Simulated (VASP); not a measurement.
A run of VASP 6.6.1:

Contents of POSCAR:

```
Ba3TaO
1.0
    5.2804870000      0.0000000000      0.0000000000
    0.0000000000      5.2804870000      0.0000000000
    0.0000000000      0.0000000000      5.2804870000
Ta Ba O
1 3 1
Direct
    0.0000000000      0.0000000000      0.0000000000
    0.0000000000      0.5000000000      0.5000000000
    0.5000000000      0.0000000000      0.5000000000
    0.5000000000      0.5000000000      0.0000000000
    0.5000000000      0.5000000000      0.5000000000
```

INCAR.step1

```
SYSTEM = Ba3TaO
PREC = Accurate ; ENCUT = 520
EDIFF = 1E-6 ; ISMEAR = -1
SIGMA = 0.1 ; LREAL = .False.
LASPH = .True. ; NELM = 120
ALGO = Normal ; ISIF = 2
LWAVE = .False. ; LCHARG = .True.
LMAXMIX = 4 ; GGA = PS
NBANDS = 32 ; GGA_COMPAT = .False.
NEDOS = 2001 ; LORBIT = 11
```

The input KPOINTS.step1:

```
regular mesh
0
Gamma
  7 7 7
  0 0 0
```

Contents of INCAR.step2:

```
SYSTEM = Ba3TaO
PREC = Accurate ; ENCUT = 520
EDIFF = 1E-6 ; ISMEAR = -5
SIGMA = 0.1 ; LREAL = .False.
LASPH = .True. ; NELM = 120
ALGO = Normal ; ISIF = 2
LWAVE = .False. ; LCHARG = .False.
LMAXMIX = 4 ; GGA = PS
LORBIT = 11 ; NBANDS = 32
NEDOS = 2001 ; ICHARG = 11
GGA_COMPAT = .False.
```

File KPOINTS.step2:

```
regular mesh
0
Gamma
  11 11 11
  0 0 0
```

Potentials or basis: VASP PAW PBE potentials, release 64 (Ta_pv, Ba_sv, O).

Run with:

```console
$ cat potpaw_PBE.64/Ta_pv/POTCAR potpaw_PBE.64/Ba_sv/POTCAR potpaw_PBE.64/O/POTCAR > POTCAR
$ cp INCAR.step1 INCAR
$ cp KPOINTS.step1 KPOINTS
$ mpirun -np 1 vasp_std > vasp.out
$ cp INCAR.step2 INCAR
$ cp KPOINTS.step2 KPOINTS
$ mpirun -np 1 vasp_std > vasp.out
```

Hardware: 1 thread of Intel(R) Xeon(R) Processor (Emerald Rapids), on a shared host.

Problem. Estimate the wall time of this run.

Solution. Wall time 3.3 min on 1 thread of Intel(R) Xeon(R) Processor (Emerald Rapids), with other jobs on the host, peak memory 0.41 GiB. Counts: k points 56.
